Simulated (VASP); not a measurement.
## TiC: single point with PBE

Crystal: TiC.

```
Ti C
1.0
     0.00000    2.16630    2.16630
     2.16630    0.00000    2.16630
     2.16630    2.16630    0.00000
Ti C
1 1
Cartesian
  0.0000 0.0000 0.0000
  2.1663 2.1663 2.1663
```

```json
{
  "Program": "VASP 6.6.1",
  "Task": "single point",
  "Functional": "PBE",
  "Potentials or basis": "VASP PAW PBE potentials, release 64 (Ti_sv, C)",
  "Cutoff": "600 eV",
  "k mesh": "16 × 16 × 16",
  "Occupations": "gaussian, width 0.1 eV",
  "Spin": "no spin polarisation"
}
```

The pressure is 0.1 GPa. The band gap on the k mesh is zero (bands 8 and 9 overlap by 1.10 eV).

Levels at points of the mesh, in eV from the Fermi level:
```
           k point  band 4  band 5  band 6  band 7  band 8  band 9  band 10  band 11  band 12  band 13
(0.00, 0.00, 0.00)  -32.61  -12.39    0.70    0.70    0.70    1.68     1.68     1.68     1.72     1.72
(0.50, 0.00, 0.00)  -32.66   -8.91   -5.83   -2.89   -2.89    2.92     2.92     4.10     8.15     8.15
(0.50, 0.50, 0.00)  -32.78  -10.11   -3.42   -1.61   -0.03   -0.03     2.71     3.52     3.52     5.79
```

Wall time 24 s on 1 thread of Intel Xeon 8481C, on a shared host, peak memory 0.18 GiB.
